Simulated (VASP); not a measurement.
Crystal: Al4B3Sb.

```xyz
8
Lattice="5.6839 0.0000 0.0000 -2.8420 4.9224 0.0000 0.0000 0.0000 4.0622" Properties=species:S:1:pos:R:3 pbc="T T T"
Al    0.0000    0.0000    2.0311
Al    2.8420    0.0000    2.0311
Al   -1.4210    2.4612    2.0311
Al    1.4210    2.4612    2.0311
B     2.8420    0.0000    0.0000
B    -1.4210    2.4612    0.0000
B     1.4210    2.4612    0.0000
Sb    0.0000    0.0000    0.0000
```

The cell was generated, and may not be a known phase.

- Program: VASP 6.6.1
- Task: relaxation of cell and atoms
- Functional: PBE
- Potentials or basis: VASP PAW PBE potentials, release 64 (Al, B, Sb)
- Cutoff: 500 eV
- k mesh: 3 × 3 × 4
- Occupations: gaussian, width 0.2 eV
- Spin: no spin polarisation

At the start: pressure 31.6 GPa; volume 14.21 Å³/atom.

Question: How do energy, volume and symmetry change on relaxing?

Answer: Over 8 steps the energy falls by 706.3 meV/atom and the volume is 15.52 Å³/atom (+9.2 %); space group P6/mmm (No. 191, to 0.1 Å) before and after.

The path:
```
step  energy change (eV)  largest force (eV/Å)  pressure (GPa)  volume (Å³)
   1              0.0000                0.0000           31.55       113.66
   2             -3.7433                0.0000          -12.29       161.91
   3             -4.9973                0.0000           -5.87       140.85
   4             -5.0301                0.0000           -5.57       140.29
   5             -5.0309                0.0000           -5.20       139.72
   6             -5.5293                0.0000           -2.99       130.73
   7             -5.6462                0.0000           -0.80       125.76
   8             -5.6500                0.0000            0.11       124.17
```

Final structure:
```
CELL_PARAMETERS angstrom
5.35735 0.00000 0.00000
-2.67867 4.63960 0.00000
0.00000 0.00000 4.99549
ATOMIC_POSITIONS crystal
Al 0.00000 0.00000 0.50000
Al 0.50000 0.00000 0.50000
Al 0.00000 0.50000 0.50000
Al 0.50000 0.50000 0.50000
B 0.50000 0.00000 0.00000
B 0.00000 0.50000 0.00000
B 0.50000 0.50000 0.00000
Sb 0.00000 0.00000 0.00000
```

Caveat: the k points lie up to 0.45 Å⁻¹ apart in the final cell, too coarse for converged energies and pressures of a metal; a cell axis changed by over 15 % at a fixed basis, so the end point is rough.

Run time: the PBE cell relaxation behind this (8 atoms in its input) took 2.4 min of wall time on one MPI rank of Intel Xeon (Emerald Rapids). Command: `mpirun -np 1 vasp_std > vasp.out`. The host was shared, so the time is rough.
